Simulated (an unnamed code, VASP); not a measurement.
Two plane-wave programs on Cs

Contents of POSCAR:

```
Cs
1.0
   -3.1284650614      3.1284650614      3.1284650614
    3.1284650614     -3.1284650614      3.1284650614
    3.1284650614      3.1284650614     -3.1284650614
Cs
1
Direct
    0.0000000000      0.0000000000      0.0000000000
```

Contents of INCAR.step1:

```
PREC = Accurate
ENCUT = 600
ISMEAR = 0
SIGMA = 0.1
LREAL = F
LASPH = T
NELM = 60
GGA = PE
ALGO = Normal
EDIFF = 1E-4
LWAVE = T
LCHARG = F
```

File INCAR.step2:

```
PREC = Accurate
ENCUT = 600
EDIFF = 1E-6
ISMEAR = 0
SIGMA = 0.1
LREAL = F
LASPH = T
NELM = 60
ALGO = Normal
ISIF = 3
LWAVE = F
LCHARG = F
METAGGA = R2SCAN
LMIXTAU = T
IBRION = 2
NSW = 100
EDIFFG = -0.01
ISTART = 1
```

Contents of KPOINTS:

```
Automatic mesh
0
Gamma
  10 10 10
```

Input for the unnamed code:

```yaml
crystal:
  lattice:
    - [-3.1284650614, 3.1284650614, 3.1284650614]
    - [3.1284650614, -3.1284650614, 3.1284650614]
    - [3.1284650614, 3.1284650614, -3.1284650614]
  atoms:
    - { symbol: Cs, position: [0.0, 0.0, 0.0] }
basis:
  ecutwfc: 500
kpoints:
  mp_grid: { grid: [10, 10, 10] }
hamiltonian:
  xc: r2scan
scf:
  occupations: { method: gaussian, width: 0.1 }
output:
  forces: true
  stress: true
  eigenvalues: true
relax:
  adjacent_minimum: "off"
  f_tol: 0.01
  max_steps: 80
  cell: { stress_tol: 0.05 }
```

Alike in both runs: task relaxation of cell and atoms; functional r2SCAN; k mesh 10 × 10 × 10; occupations gaussian, width 0.1 eV; no spin polarisation.

|  | VASP | unnamed code |
| --- | --- | --- |
| version | VASP 6.6.1 | unnamed code |
| potentials or method | VASP PAW PBE potentials, release 64 (Cs_sv) | scalar-relativistic, plane waves, PAW |
| plane-wave cutoff (eV) | 600 | 500 |
| valence electrons in the cell | 9 | 9 |

|  | VASP | unnamed code | unnamed code less VASP |
| --- | --- | --- | --- |
| gap on the k mesh at the Fermi level, each at its own relaxed structure (eV) | none | none | - |
| relaxed volume (Å³/atom) | 122.48 | 122.48 | 0.000 |
| relaxed length of the cell vector where the two differ most in proportion (Å) | 5.419 | 5.419 | 0.0000 |

VASP's potentials were made for PBE, not for r2SCAN. A gap of «none» marks a metal or a gap that the smearing closes.

Spin-orbit coupling is off throughout. Noted on VASP's run: the relaxation stopped at its first step, so nothing moved.
